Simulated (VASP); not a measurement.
MgBrF, a slab with vacuum:

```
Mg F Br
1.0
     3.40487    0.00000    0.00000
    -1.70243    2.94870    0.00000
     0.00000    0.00000   29.37415
Mg F Br
1 1 1
Direct
  0.33333 0.66667 0.31515
  0.66667 0.33333 0.34915
  0.66667 0.33333 0.25487
```

Base run:

```yaml
Program: VASP 6.6.1
Functional: r2SCAN
Potentials_or_basis: VASP PAW PBE potentials, release 64 (Mg, F, Br)
Cutoff: 520 eV
k_mesh: 12 × 12 × 1
Occupations: gaussian, width 0.01 eV
Spin: no spin polarisation
```

Its results: band gap on the k mesh 2.52 eV; largest force 0.046 eV/Å.

Question: The run is repeated on the same cell with these changes: functional from r2SCAN to LDA; potentials or basis from VASP PAW PBE potentials, release 64 (Mg, F, Br) to VASP PAW LDA potentials, release 64 (Mg, F, Br). What comes out?

Answer: Band gap on the k mesh 1.76 eV; largest force 0.303 eV/Å.

Caveats: the PAW data sets were made with another functional, which shifts forces and pressure a little (at least some runs).

A k mesh can miss the band edges.

Wall time of the runs with 3 atoms in the input: LDA single point, 2.4 min; r2SCAN single point, 8.9 min. They ran on one MPI rank of Intel Xeon Platinum 8259CL (Skylake/Cascade Lake). Launch command: `mpirun -np 1 vasp_std > vasp.out`. Each time covers all that its run computed. The hosts were shared, so the times are rough.
